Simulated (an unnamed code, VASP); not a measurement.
## Sn3Ru: VASP beside the unnamed code

The input INCAR:

```
SYSTEM = Sn3Ru
ALGO = Normal
EDIFF = 1E-6
ENCUT = 500
GGA = PE
GGA_COMPAT = .FALSE.
ISIF = 2
ISMEAR = 0
LASPH = .TRUE.
LCHARG = .TRUE.
LELF = .TRUE.
LREAL = .FALSE.
LVHAR = .TRUE.
LWAVE = .FALSE.
NBANDS = 66
NELM = 120
PREC = Accurate
SIGMA = 0.1
```

The input KPOINTS:

```
k-points
0
G
  6 6 2
  0 0 0
```

File POSCAR:

```
Sn3Ru
1.0
    1.9488838521     -6.0340835199      0.0000000000
    1.9488838521      6.0340835199      0.0000000000
    0.0000000000      0.0000000000      8.6892845542
Sn Ru
6 2
Direct
    0.4136000000      0.5864000000      0.7500000000
    0.5864000000      0.4136000000      0.2500000000
    0.8521000000      0.1479000000      0.0665000000
    0.1479000000      0.8521000000      0.5665000000
    0.1479000000      0.8521000000      0.9335000000
    0.8521000000      0.1479000000      0.4335000000
    0.7568000000      0.2432000000      0.7500000000
    0.2432000000      0.7568000000      0.2500000000
```

Input for the unnamed code:

```yaml
crystal:
  lattice:
    - [1.9488838521, -6.0340835199, 0.0]
    - [1.9488838521, 6.0340835199, 0.0]
    - [0.0, 0.0, 8.6892845542]
  atoms:
    - { symbol: Sn, position: [0.4136, 0.5864, 0.75] }
    - { symbol: Sn, position: [0.5864, 0.4136, 0.25] }
    - { symbol: Sn, position: [0.8521, 0.1479, 0.0665] }
    - { symbol: Sn, position: [0.1479, 0.8521, 0.5665] }
    - { symbol: Sn, position: [0.1479, 0.8521, 0.9335] }
    - { symbol: Sn, position: [0.8521, 0.1479, 0.4335] }
    - { symbol: Ru, position: [0.7568, 0.2432, 0.75] }
    - { symbol: Ru, position: [0.2432, 0.7568, 0.25] }
basis:
  ecutwfc: 420
kpoints:
  mp_grid: { grid: [6, 6, 2] }
hamiltonian:
  xc: pbe
scf:
  occupations: { method: gaussian, width: 0.1 }
  lower_state_search: "off"
output:
  forces: true
  stress: true
  eigenvalues: true
```

Alike in both runs: task single point; functional PBE; k mesh 6 × 6 × 2; occupations gaussian, width 0.1 eV; no spin polarisation.

```csv
,VASP,unnamed code
version,VASP 6.6.1,unnamed code
potentials or method,"VASP PAW PBE potentials, release 64 (Sn_d, Ru_pv)","scalar-relativistic, plane waves, PAW"
plane-wave cutoff (eV),500,420
valence electrons in the cell,112,116
```

VASP gave:

```
gap on the k mesh at the Fermi level (eV)                     : none
pressure (GPa)                                                : -4.3
traceless stress, the component that is largest in VASP (GPa) : 1.49
rms of the force components (eV/Å)                            : 0.211
```

Estimate the unnamed code's values.

gap on the k mesh at the Fermi level (eV): none; pressure (GPa): -4.3; traceless stress, the component that is largest in VASP (GPa): 1.51; rms of the force components (eV/Å): 0.211.

Atom by atom the forces differ by 0.003 eV/Å (rms over components). A gap of «none» marks a metal or a gap that the smearing closes. VASP's potentials hold 112 valence electrons a cell and the unnamed code's 116, so a difference there can come from the potentials and not from the codes.

The k mesh is coarse, so the values compare programs but aren't converged.

How long it took:

|  | VASP | unnamed code |
| --- | --- | --- |
| wall time | not given | 37 s |
| run on | 1 core | 1 thread |
| processor | virtual AMD Turin | not recorded |
| launch command | `mpirun -np 1 vasp_std > vasp.out` | `dft run input.yaml --threads 1 --pin off --max-ram 2560MiB --backend cpu --events-out ev --progress --plain --runs-dir out` |

Each time is that of a single run on a host shared with other jobs, which can slow it. A run may also have computed things that aren't shown. The unnamed code was a development build.
